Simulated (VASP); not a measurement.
Crystal: NbN.

```xyz
2
Lattice="0.0000 2.1945 2.1945 2.1945 0.0000 2.1945 2.1945 2.1945 0.0000" Properties=species:S:1:pos:R:3 pbc="T T T"
Nb    2.1945    2.1945    2.1945
N     0.0000    0.0000    0.0000
```

Base run:

- Program: VASP 6.6.1
- Functional: LDA
- Potentials or basis: VASP PAW LDA potentials, release 64 (Nb_sv, N)
- Cutoff: 600 eV
- k mesh: 7 × 7 × 7
- Occupations: gaussian, width 0.05 eV
- Spin: collinear spin
- Starting moments: [2.0, 0.0] μB
- Hubbard terms: Nb d U = 3.0 eV

Its results: pressure -0.4 GPa; net moment -0.11 μB per cell.

**Question.** The run is repeated on the same cell with these changes: moments at the start from [2.0, 0.0] to [0.06, -0.01]. What comes out?

**Answer.** Pressure -0.4 GPa; net moment 0.00 μB per cell.

Caveats: a moment this small can come from the mesh or the smearing (at least some runs).

Time and hardware: of two timed runs behind this (LDA+U single point; inputs of 2 atoms), the shorter took 56 s of wall time and the longer 67 s, on one MPI rank of Intel Xeon 8259CL. The hosts were shared with other jobs, which can slow a run.
